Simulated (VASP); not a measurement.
MoS2:

```xyz
6
Lattice="3.1610 0.0000 0.0000 -1.5805 2.7375 0.0000 0.0000 0.0000 12.2950" Properties=species:S:1:pos:R:3 pbc="T T T"
Mo    0.0000    1.8250    3.0737
Mo    1.5805    0.9125    9.2212
S     0.0000    1.8250    7.6571
S     1.5805    0.9125    1.5096
S     0.0000    1.8250   10.7854
S     1.5805    0.9125    4.6379
```

Base run:

| Item | Value |
| --- | --- |
| Program | VASP 6.6.1 |
| Functional | PBE |
| Potentials or basis | VASP PAW PBE potentials, release 64 (Mo_sv, S) |
| Cutoff | 500 eV |
| k mesh | 6 × 6 × 2 |
| Occupations | gaussian, width 0.01 eV |
| Spin | no spin polarisation |

Its results: band gap on the k mesh 0.89 eV (least direct gap 1.68 eV); pressure 2.7 GPa; largest force 0.009 eV/Å.

Task: The run is repeated on the same cell with these changes: k mesh from 6 × 6 × 2 to 9 × 9 × 3. What comes out?

Result: Band gap on the k mesh 0.97 eV (least direct gap 1.68 eV); pressure 2.7 GPa; largest force 0.013 eV/Å.

Caveats: this functional lacks dispersion, which binds layers or chains, so the pressure and a relaxed spacing across them are unreliable.

A k mesh can miss the band edges.

Of two timed runs behind this (PBE single point; inputs of 6 atoms), the shorter needed 63 s of wall time and the longer 81 s, on one MPI rank of Intel Xeon (Emerald Rapids) or Intel Xeon 8481C. Launch command: `mpirun -np 1 vasp_std > vasp.out`. The hosts were shared with other jobs.
